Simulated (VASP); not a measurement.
Si4S:

```
Si S
1.0
     2.90254   -2.89499    0.00000
     2.90254    2.89499    0.00000
    -2.86608    0.00000    5.02359
Si S
4 1
Direct
  0.39391 0.39391 0.76931
  0.60609 0.60609 0.23069
  0.75814 0.24186 0.50000
  0.24186 0.75814 0.50000
  0.00000 0.00000 0.00000
```

The cell was generated, and may not be a known phase.

```yaml
Program: VASP 6.6.1
Task: relaxation of cell and atoms
Functional: PBE
Potentials_or_basis: VASP PAW PBE potentials, release 64 (Si, S)
Cutoff: 500 eV
k_mesh: 4 × 4 × 3
Occupations: gaussian, width 0.2 eV
Spin: no spin polarisation
```

At the start: pressure -0.7 GPa; volume 16.88 Å³/atom.

Question: Where does the relaxation end?

Answer: Over 9 steps the energy falls by 37.1 meV/atom and the volume is 17.06 Å³/atom (+1.0 %); space group C2/m (No. 12, to 0.1 Å) before and after.

The path:
| step | energy change (eV) | largest force (eV/Å) | pressure (GPa) | volume (Å³) |
| --- | --- | --- | --- | --- |
| 1 | 0.0000 | 0.3015 | -0.74 | 84.42 |
| 2 | -0.0470 | 0.2609 | 0.69 | 83.45 |
| 3 | -0.0877 | 0.2196 | 3.37 | 81.77 |
| 4 | -0.1145 | 0.2070 | 2.82 | 82.33 |
| 5 | -0.1705 | 0.1869 | 1.21 | 83.97 |
| 6 | -0.1528 | 0.2318 | -1.77 | 87.04 |
| 7 | -0.1834 | 0.2197 | 0.04 | 85.17 |
| 8 | -0.1834 | 0.2201 | -0.02 | 85.23 |
| 9 | -0.1856 | 0.0505 | -0.06 | 85.30 |

Final structure:
```
CELL_PARAMETERS angstrom
3.06321 -3.05016 -0.04492
3.06321 3.05016 -0.04492
-3.10169 0.00000 4.61044
ATOMIC_POSITIONS crystal
Si 0.38935 0.38935 0.74983
Si 0.61065 0.61065 0.25017
Si 0.75719 0.24281 0.50000
Si 0.24281 0.75719 0.50000
S 0.00000 0.00000 0.00000
```

Caveat: the k points lie up to 0.46 Å⁻¹ apart in the final cell, too coarse for converged energies and pressures of a metal; the relaxation stopped at a loose force limit of 0.08 eV/Å, so its end isn't a converged minimum.

The PBE cell relaxation behind this (5 atoms in its input) took 90 s on one MPI rank of Intel Xeon 8481C. Command: `mpirun -np 1 vasp_std > vasp.out`. The host was shared, so the time is rough.
